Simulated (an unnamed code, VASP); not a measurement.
One calculation of Si, two programs

```xyz
2
Lattice="0.0217 2.7113 2.6896 2.7113 0.0217 2.6896 2.7330 2.7330 0.0000" Properties=species:S:1:pos:R:3 pbc="T T T"
Si    0.0000    0.0000    0.0062
Si    1.3665    1.3665    1.3386
```

Change from the starting cell: strained cell.

Alike in both runs: functional PBEsol; k mesh 10 × 10 × 10; occupations gaussian, width 0.02 eV; no spin polarisation.

The unnamed code relaxed the structure, and its values are those at the end. VASP's run is a single point on that final structure, the one shown.

```csv
,VASP,unnamed code
version,VASP 6.6.1,unnamed code
potentials or method,"VASP PAW PBE potentials, release 64 (Si)","scalar-relativistic, plane waves, PAW"
plane-wave cutoff (eV),500,600
valence electrons in the cell,8,8
```

|  | VASP | unnamed code | unnamed code less VASP |
| --- | --- | --- | --- |
| gap on the k mesh at the Fermi level (eV) | 0.32 | 0.33 | +0.007 |
| least direct gap on the mesh (eV) | 2.38 | 2.39 | +0.003 |
| pressure (GPa) | 1.5 | 1.4 | -0.13 |

VASP's potentials were made for PBE, not for PBEsol, and the unnamed code warns of the same on its side. The unnamed code's warnings: stress scf threshold loose.

How long it took:

- unnamed code: 6 s of wall time on 4 threads of an AMD EPYC 7R43 (Zen 3), started by `dft run input.yaml --threads 4 --pin off --max-ram 10240MiB --backend cpu --events-out ev --progress --plain --runs-dir out`.

Each time is that of a single run on a host shared with other jobs, which can slow it. The unnamed code's time covers its whole relaxation, of 4 steps. The unnamed code was a development build.
